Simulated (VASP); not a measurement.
# Co (P6_3/mmc) in VASP: notebook

Co is run at these levels: PBE; tasks: single point.

All numbers are computed with VASP 6.6.1; they aren't measurements. Logs are shortened: lines on timing, memory, paths and dates and some standing lists are left out, and cuts for length are marked.

### 1 The cell of the first run

Symmetry: P6_3/mmc, No. 194, hexagonal system. Conventional cell: a = 2.421 Å, b = 2.421 Å, c = 3.906 Å, α = 90.00°, β = 90.00°, γ = 120.00°. Co (site symmetry -6m2) has 12 Co at 2.40 to 2.42 Å within 3.2 Å.

### 2 Single point, PBE (9.91 Å³/atom)

Input file INCAR:

```
  PREC = Accurate
  ENCUT = 520
  EDIFF = 1E-7
  ISMEAR = 0
  SIGMA = 0.05
  LREAL = False
  LASPH = True
  NELM = 60
  ALGO = Normal
  ISIF = 2
  LWAVE = False
  LCHARG = False
  GGA = PE
  NBANDS = 16
```

Input file KPOINTS:

```
regular mesh
0
Gamma
  20 20 12
```

Input file POSCAR:

```
Co
1.0
    2.4206335993      0.0000000000      0.0000000000
   -1.2103167997      2.0963301902      0.0000000000
    0.0000000000      0.0000000000      3.9059194941
Co
2
Direct
    0.3333333333      0.6666666667      0.2500000000
    0.6666666667      0.3333333333      0.7500000000
```

Potentials or basis: VASP PAW PBE potentials, release 64 (Co).

Started as:

```console
$ cat potpaw_PBE.64/Co/POTCAR > POTCAR
$ mpirun -np 1 vasp_std > vasp.out
```

OUTCAR:

```text
PREC = Accurate
   ENCUT = 520
   EDIFF = 1E-7
   ISMEAR = 0
   LREAL = False
   LASPH = True
   NELM = 60
   ISIF = 2
   GGA = PE

 ion  position               nearest neighbor table
   1  0.333  0.667  0.250-   2 2.40   2 2.40   2 2.40   2 2.40   2 2.40   2 2.40
   2  0.667  0.333  0.750-   1 2.40   1 2.40   1 2.40   1 2.40   1 2.40   1 2.40

  LATTYP: Found a hexagonal cell.
 ALAT       =     2.4206335993
 C/A-ratio  =     1.6135938521

  Lattice vectors:

 A1 = (   2.4206335993,   0.0000000000,   0.0000000000)
 A2 = (  -1.2103167997,   2.0963301902,   0.0000000000)
 A3 = (   0.0000000000,   0.0000000000,   3.9059194941)

Analysis of symmetry for initial positions (statically):
=====================================================================
 Subroutine PRICEL returns:
 Original cell was already a primitive cell.

 Routine SETGRP: Setting up the symmetry group for a
 hexagonal supercell.

 Subroutine GETGRP returns: Found 24 space group operations
 (whereof 12 operations were pure point group operations)
 out of a pool of 24 trial point group operations.

The static configuration has the point symmetry D_3d.
 The point group associated with its full space group is D_6h.

Analysis of symmetry for dynamics (positions and initial velocities):
=====================================================================
 Subroutine PRICEL returns:
 Original cell was already a primitive cell.

 Routine SETGRP: Setting up the symmetry group for a
 hexagonal supercell.

 Subroutine GETGRP returns: Found 24 space group operations
 (whereof 12 operations were pure point group operations)
 out of a pool of 24 trial point group operations.

The dynamic configuration has the point symmetry D_3d.
 The point group associated with its full space group is D_6h.

 Subroutine INISYM returns: Found 24 space group operations
 (whereof 12 operations are pure point group operations),
 and found     1 'primitive' translations

----------------------------------------------------------------------------------------

                                     Primitive cell

  volume of cell :      19.8204

  direct lattice vectors                    reciprocal lattice vectors
     2.420633599  0.000000000  0.000000000     0.413114980  0.238512045  0.000000000
    -1.210316800  2.096330190  0.000000000     0.000000000  0.477024089  0.000000000
     0.000000000  0.000000000  3.905919494     0.000000000  0.000000000  0.256021662

  length of vectors
     2.420633599  2.420633599  3.905919494     0.477024089  0.477024089  0.256021662

  position of ions in fractional coordinates (direct lattice)
     0.333333333  0.666666667  0.250000000
     0.666666667  0.333333333  0.750000000

  ion indices of the primitive-cell ions
   primitive index   ion index
                 1           1
                 2           2

----------------------------------------------------------------------------------------

 KPOINTS: regular mesh

Automatic generation of k-mesh.
 Grid dimensions read from file:
 generate k-points for:   20   20   12

 Generating k-lattice:

  Cartesian coordinates                     Fractional coordinates (reciprocal lattice)
     0.020655749  0.011925602  0.000000000     0.050000000  0.000000000  0.000000000
     0.000000000  0.023851204  0.000000000     0.000000000  0.050000000  0.000000000
     0.000000000  0.000000000  0.021335138     0.000000000  0.000000000  0.083333333

  Length of vectors
     0.023851204  0.023851204  0.021335138

  Shift w.r.t. Gamma in fractional coordinates (k-lattice)
     0.000000000  0.000000000  0.000000000

 Subroutine IBZKPT returns following result:
 ===========================================

 Found    308 irreducible k-points:

 Following reciprocal coordinates:
            Coordinates               Weight
  0.000000  0.000000  0.000000      1.000000
  0.050000 -0.000000  0.000000      6.000000
  0.100000  0.000000  0.000000      6.000000
  0.150000  0.000000  0.000000      6.000000
  0.200000  0.000000  0.000000      6.000000
  0.250000  0.000000  0.000000      6.000000
[... 16 lines left out ...]
  0.200000  0.100000  0.000000     12.000000
  0.250000  0.100000  0.000000     12.000000
 [... further k-points ...]
   k-points           NKPTS =    308   k-points in BZ     NKDIM =    308   number of bands    NBANDS=     16
   number of dos      NEDOS =    301   number of ions     NIONS =      2
   total plane-waves  NPLWV =   9720
   dimension x,y,z NGX =    18 NGY =   18 NGZ =   30
   dimension x,y,z NGXF=    36 NGYF=   36 NGZF=   60
   ions per type =               2
   NGX,Y,Z   is equivalent  to a cutoff of  12.36, 12.36, 12.77 a.u.
   NGXF,Y,Z  is equivalent  to a cutoff of  24.72, 24.72, 25.54 a.u.
 SYSTEM =  unknown system
   PREC   = accura    normal or accurate (medium, high low for compatibility)
   ISTART =      0    job   : 0-new  1-cont  2-samecut
   ICHARG =      2    charge: 1-file 2-atom 10-const
   ISPIN  =      1    spin polarized calculation?
   LNONCOLLINEAR =      F non collinear calculations
   LSORBIT =      F    spin-orbit coupling
   LASPH  =      T    aspherical Exc in radial PAW
   ENCUT  =  520.0 eV  38.22 Ry    6.18 a.u.   4.50  4.50  7.26*2*pi/ulx,y,z
   NELM   =     60;   NELMIN=  2; NELMDL= -5     # of ELM steps
   EDIFF  = 0.1E-06   stopping-criterion for ELM
   LREAL  =      F    real-space projection
   EDIFFG = 0.1E-05   stopping-criterion for IOM
   NSW    =      0    number of steps for IOM
   IBRION =     -1    ionic relax: 0-MD 1-quasi-New 2-CG
   NFREE  =      0    steps in history (QN), initial steepest desc. (CG)
   ISIF   =      2    stress and relaxation
   ISYM   =      2    0-nonsym 1-usesym 2-fastsym
   POTIM  = 0.5000    time-step for ionic-motion
   TEBEG  =    0.0;   TEEND  =   0.0 temperature during run
   PSTRESS=    0.0 pullay stress
   NELECT =      18.0000    total number of electrons
   NUPDOWN=      -1.0000    fix difference up-down
   EMIN   =  10.00;   EMAX   =-10.00  energy-range for DOS
   EFERMI =   0.00;   METHOD = LEGACY
   ISMEAR =     0;   SIGMA  =   0.05  broadening in eV -4-tet -1-fermi 0-gaus
   EFERMI_NEDOS =   21; number of points for ismear=-14 and -15
   IALGO  =     38    algorithm
   IMIX   =      4    mixing-type and parameters
     AMIX     =   0.40;   BMIX     =  1.00
     AMIX_MAG =   1.60;   BMIX_MAG =  1.00
  volume/ion in A,a.u.               =       9.91        66.88
  Fermi-wavevector in a.u.,A,eV,Ry     =   1.585362  2.995899 34.196492  2.513371
  Thomas-Fermi vector in A             =   2.684838
   LORBIT       =      0    0 simple, 1 ext, 2 COOP (PROOUT), +10 PAW based schemes
   GGA     = PE    functional components
   LHFCALC =     F    Hartree Fock is set to
   AEXX    =    0.0000 exact exchange contribution
   IVDW    =     0    specifies the selected vdW correction
   LEPSILON=     F    determine dielectric tensor
   LRPA    =     F    only Hartree local field effects (RPA)
 non-spin polarized calculation
 Gauss-broadening in eV      SIGMA  =   0.05
  energy-cutoff  :      520.00
  volume of cell :       19.82
 maximum number of plane-waves:       551
 NGX is ok and might be reduce to    18
   NGX =  9   NGY =  9   NGZ = 15

 number of electron      18.0000002 magnetization

 Free energy of the ion-electron system (eV)
  ---------------------------------------------------
  ext. energy  EPLUGINS =         0.00000000
  ---------------------------------------------------
  free energy    TOTEN  =       -13.61850561 eV

  energy without entropy =      -13.61239492  energy(sigma->0) =      -13.61545027

 E-fermi :  11.5880     XC(G=0): -13.9642

 val. band max:       11.5876664234   @ k =   0.4000   0.2000   0.2500
 cond. band min:      11.5889941987   @ k =   0.3000   0.0500   0.5000
 fundamental gap:      0.0013277753
 Fermi energy:        11.5879891873

 k-point     1 :       0.0000    0.0000    0.0000
  band No.  band energies     occupation
      1       2.1442      2.00000
      2       6.4251      2.00000
      3       9.5339      2.00000
      4       9.5680      2.00000
      5       9.5680      2.00000
      6       9.9575      2.00000
[... 8 lines left out ...]
     15      37.6532      0.00000
     16      37.9748      0.00000

 k-point     2 :       0.0500   -0.0000    0.0000
  band No.  band energies     occupation
      1       2.2386      2.00000
      2       6.4867      2.00000
      3       9.3929      2.00000
      4       9.6168      2.00000
      5       9.6920      2.00000
      6       9.9310      2.00000
[... 8 lines left out ...]
     15      36.0860      0.00000
     16      36.7182      0.00000

 k-point     3 :       0.1000    0.0000    0.0000
  band No.  band energies     occupation
      1       2.5184      2.00000
      2       6.6617      2.00000
      3       9.2047      2.00000
      4       9.7602      2.00000
      5       9.7991      2.00000
      6       9.8984      2.00000
[... 8 lines left out ...]
     15      34.9830      0.00000
     16      35.1099      0.00000

 k-point     4 :       0.1500    0.0000    0.0000
  band No.  band energies     occupation
      1       2.9722      2.00000
      2       6.9171      2.00000
      3       8.9924      2.00000
      4       9.3114      2.00000
      5       9.7150      2.00000
      6       9.9896      2.00000
[... 8 lines left out ...]
     15      33.5712      0.00000
     16      34.4041      0.00000
[... 324 lines left out ...]
 k-point    22 :       0.1500    0.1000    0.0000
  band No.  band energies     occupation
      1       3.8346      2.00000
      2       7.3238      2.00000
      3       8.6226      2.00000
      4       8.6420      2.00000
      5       9.6155      2.00000
      6       9.7258      2.00000
[... 8 lines left out ...]
     15      29.1675      0.00000
     16      34.6869      0.00000

 k-point    23 :       0.2000    0.1000    0.0000
  band No.  band energies     occupation
      1       4.5459      2.00000
      2       7.5139      2.00000
      3       8.2183      2.00000
      4       8.4796      2.00000
      5       9.5722      2.00000
      6       9.5733      2.00000
[... 8 lines left out ...]
     15      28.1289      0.00000
     16      32.8276      0.00000

 k-point    24 :       0.2500    0.1000    0.0000
  band No.  band energies     occupation
      1       5.3121      2.00000
      2       7.5317      2.00000
      3       7.8795      2.00000
      4       8.4452      2.00000
      5       9.4482      2.00000
      6       9.6198      2.00000
[... 8 lines left out ...]
     15      27.2185      0.00000
     16      31.0017      0.00000

 [... further k-points ...]

------------------------ aborting loop because EDIFF is reached ----------------------------------------

  FORCE on cell =-STRESS in cart. coord.  units (eV):
  Direction    XX          YY          ZZ          XY          YZ          ZX
  --------------------------------------------------------------------------------------
  -------------------------------------------------------------------------------------
  Total        1.2744313      1.2744313      1.2810574     -0.0000000      0.0000000      0.0000000
  in kB      103.0184448    103.0184448    103.5540621     -0.0000000      0.0000000      0.0000000
  external PRESSURE =     103.1969839 kB  Pullay stress =       0.0000000 kB

 VOLUME and BASIS-vectors are now :
 -----------------------------------------------------------------------------
  energy-cutoff  :      520.00
  volume of cell :       19.82
      direct lattice vectors                 reciprocal lattice vectors
     2.420633599  0.000000000  0.000000000     0.413114980  0.238512045  0.000000000
    -1.210316800  2.096330190  0.000000000     0.000000000  0.477024089  0.000000000
     0.000000000  0.000000000  3.905919494     0.000000000  0.000000000  0.256021662

 POSITION                                       TOTAL-FORCE (eV/Angst)
 -----------------------------------------------------------------------------------
     -0.00000      1.39755      0.97648        -0.000000     -0.000000      0.000000
      1.21032      0.69878      2.92944         0.000000      0.000000      0.000000
 -----------------------------------------------------------------------------------
    total drift:                                0.000000     -0.000000     -0.000000

  FREE ENERGIE OF THE ION-ELECTRON SYSTEM (eV)
  ---------------------------------------------------
  free  energy   TOTEN  =       -13.6185056141 eV

  energy  without entropy=      -13.6123949201  energy(sigma->0) =      -13.61545027
```

Run time: 2.9 min. Hardware: 1 thread of Intel Xeon 8259CL, shared host; peak memory 0.2 GiB.

What came out:

```
Free energy            : -13.6185 eV
Pressure               : 10.3 GPa
Band gap on the k mesh : zero (bands 9 and 10 overlap by 1.64 eV)
```

Caveat: the cell stands under pressure; the run has no spin polarisation.

### 3 Single point, PBE (10.12 Å³/atom)

This run uses another cell than the first one, of 10.12 Å³/atom.

Input file INCAR:

```
SYSTEM = Co
PREC = Accurate ; ENCUT = 520
EDIFF = 1E-6 ; ISMEAR = 0
SIGMA = 0.05 ; LREAL = .False.
LASPH = .True. ; NELM = 60
ALGO = Normal ; ISIF = 2
LWAVE = .False. ; LCHARG = .True.
GGA = PE ; LELF = .True.
LVHAR = .True. ; NBANDS = 16
```

Input file KPOINTS:

```
Automatic mesh
0
Gamma
  20 20 12
  0 0 0
```

Input file POSCAR:

```
Co
1.0
    2.4375031213      0.0000000000      0.0000000000
   -1.2187515607      2.1109396249      0.0000000000
    0.0000000000      0.0000000000      3.9322931221
Co
2
Direct
    0.3333333333      0.6666666667      0.2500000000
    0.6666666667      0.3333333333      0.7500000000
```

Potentials or basis: VASP PAW PBE potentials, release 64 (Co).

Started as:

```console
$ cat potpaw_PBE.64/Co/POTCAR > POTCAR
$ mpirun -np 1 vasp_std > vasp.out
```

Wall time 2 min (1 thread of Intel Xeon 8259CL, shared host); peak memory 0.2 GiB.

The run converged. Its results:

```yaml
Free_energy: -13.6373 eV
Pressure: 4.7 GPa
Band_gap_on_the_k_mesh: zero (bands 9 and 10 overlap by 1.59 eV)
```

Levels at points of the mesh, in eV from the Fermi level:
```csv
k point,band 6,band 7,band 8,band 9,band 10,band 11,band 12,band 13
"(0.00, 0.00, 0.00)",-1.58,-1.58,-1.19,-1.19,-0.09,0.09,0.09,7.48
"(0.50, 0.00, 0.00)",-1.94,-1.54,0.25,0.36,0.43,2.02,4.10,10.47
"(0.00, 0.00, 0.50)",-2.04,-2.04,-2.04,-0.26,-0.26,-0.26,-0.26,16.10
"(0.50, 0.00, 0.50)",-1.05,-0.38,-0.38,0.36,0.36,1.95,1.95,8.31
```

Caveat: the cell stands under pressure; the run has no spin polarisation.

### 4 Single point, PBE

This run uses another cell than the first one, of 10.32 Å³/atom.

Input file INCAR:

```
PREC = Accurate
ENCUT = 520
EDIFF = 1E-6
ISMEAR = 0
SIGMA = 0.05
LREAL = False
LASPH = True
NELM = 100
ALGO = Normal
ISIF = 2
LWAVE = False
LCHARG = True
GGA = PE
LELF = True
LVHAR = True
NBANDS = 16
```

Input file KPOINTS:

```
Automatic mesh
0
Gamma
  20 20 12
```

Input file POSCAR:

```
Co
1.0
    2.4539732366      0.0000000000      0.0000000000
   -1.2269866183      2.1252031631      0.0000000000
    0.0000000000      0.0000000000      3.9588634762
Co
2
Direct
    0.3333333333      0.6666666667      0.2500000000
    0.6666666667      0.3333333333      0.7500000000
```

Started as:

```console
$ cat potpaw_PBE.64/Co/POTCAR > POTCAR
$ mpirun -np 1 vasp_std > vasp.out
```

Wall time 2.5 min (1 thread of Intel Xeon 8259CL, shared host); peak memory 0.2 GiB.

Results (log left out):

| Quantity | Value |
| --- | --- |
| Free energy | -13.6418 eV |
| Pressure | -0.7 GPa |
| Band gap on the k mesh | zero (bands 9 and 10 overlap by 1.54 eV) |

Stress tensor (GPa, compression positive):
```
-0.72  0.00  0.00
 0.00 -0.72  0.00
 0.00  0.00 -0.80
```

Levels at points of the mesh, in eV from the Fermi level:
```csv
k point,band 5,band 6,band 7,band 8,band 9,band 10,band 11,band 12,band 13,band 14
"(0.00, 0.00, 0.00)",-1.90,-1.53,-1.53,-1.16,-1.16,-0.06,0.09,0.09,7.31,22.29
"(0.50, 0.00, 0.00)",-2.10,-1.89,-1.49,0.24,0.35,0.41,1.97,4.01,10.32,11.04
"(0.00, 0.00, 0.50)",-1.98,-1.98,-1.98,-1.98,-0.25,-0.25,-0.25,-0.25,15.87,15.87
"(0.50, 0.00, 0.50)",-1.02,-1.02,-0.37,-0.37,0.35,0.35,1.92,1.92,8.14,8.14
```

Caveat: the run has no spin polarisation.

### 5 Single point, PBE

This run uses another cell than the first one, of 10.32 Å³/atom.

Input file INCAR:

```
SYSTEM = Co
PREC = Accurate
ENCUT = 520
EDIFF = 1E-7
ISMEAR = 0
SIGMA = 0.05
LREAL = .False.
LASPH = .True.
NELM = 100
ALGO = Normal
ISIF = 2
LWAVE = .False.
LCHARG = .False.
GGA = PE
NBANDS = 16
```

Input file KPOINTS:

```
regular mesh
0
Gamma
  20 20 12
  0 0 0
```

POSCAR is that of step 4.

Started as:

```console
$ cat potpaw_PBE.64/Co/POTCAR > POTCAR
$ mpirun -np 1 vasp_std > vasp.out
```

Run time: 3 min. Hardware: 1 thread of Intel Xeon 8259CL, shared host; peak memory 0.2 GiB.

Results (log left out):

| Quantity | Value |
| --- | --- |
| Free energy | -13.6418 eV |
| Pressure | -0.8 GPa |
| Band gap on the k mesh | zero (bands 9 and 10 overlap by 1.54 eV) |

Levels at points of the mesh, in eV from the Fermi level:
```tsv
k point	band 7	band 8	band 9	band 10	band 11	band 12
(0.00, 0.00, 0.00)	-1.53	-1.16	-1.16	-0.06	0.09	0.09
(0.50, 0.00, 0.00)	-1.49	0.24	0.35	0.41	1.97	4.01
(0.00, 0.00, 0.50)	-1.98	-1.98	-0.25	-0.25	-0.25	-0.25
(0.50, 0.00, 0.50)	-0.37	-0.37	0.35	0.35	1.92	1.92
```

Caveat: the run has no spin polarisation.

### 6 Overview

```csv
cell,gap on the mesh (eV),pressure (GPa)
"a = 2.421, b = 2.421, c = 3.906 Å, angles 90.0, 90.0, 120.0°, 2 atoms",none,10.3
"a = 2.438, b = 2.438, c = 3.932 Å, angles 90.0, 90.0, 120.0°, 2 atoms",none,4.7
"a = 2.454, b = 2.454, c = 3.959 Å, angles 90.0, 90.0, 120.0°, 2 atoms",none,-0.8
```

Alike in all rows: task single point; level PBE; potentials or basis VASP PAW PBE potentials, release 64 (Co); no spin polarisation; k mesh 20 × 20 × 12; cutoff (eV) 520; smearing gaussian 0.05 eV.

Caveats: the run has no spin polarisation; the cell stands under pressure (at least some runs).

Absolute energies hang on the potentials; compare differences alone.
